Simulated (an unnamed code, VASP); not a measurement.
Two plane-wave programs on SnSe

```
Sn Se
1.0
     0.00000    3.01043    3.01043
     3.01043    0.00000    3.01043
     3.01043    3.01043    0.00000
Sn Se
1 1
Direct
  0.00000 0.00000 0.00000
  0.50000 0.50000 0.50000
```

Alike in both runs: task single point; functional LDA; k mesh 6 × 6 × 6; occupations gaussian, width 0.1 eV; no spin polarisation.

```csv
,VASP,unnamed code
version,VASP 6.6.1,unnamed code
potentials or method,"VASP PAW LDA potentials, release 64 (Sn_d, Se)","scalar-relativistic, plane waves, PAW"
plane-wave cutoff (eV),500,420
valence electrons in the cell,20,30
```

```csv
,VASP,unnamed code,unnamed code less VASP
gap on the k mesh at the Fermi level (eV),0.62,0.60,-0.020
least direct gap on the mesh (eV),0.62,0.60,-0.020
pressure (GPa),-3.6,-3.7,-0.10
```

The unnamed code warns that its potentials were made for another functional, while VASP's fit it. LDA's correlation is that of Perdew and Zunger in VASP and of Perdew and Wang (1992) in the unnamed code. VASP's potentials hold 20 valence electrons a cell and the unnamed code's 30, so a difference there can come from the potentials and not from the codes.

How long it took:

- unnamed code: 0.76 s of wall time on 2 threads of an Intel Xeon at 2.3 GHz, started by `dft run input.yaml --threads 2 --pin off --max-ram 6144MiB --backend cpu --events-out ev --progress --plain --runs-dir out`.

Each time is that of a single run on a host shared with other jobs, which can slow it. A time includes anything else that the run computed. The unnamed code was a development build.
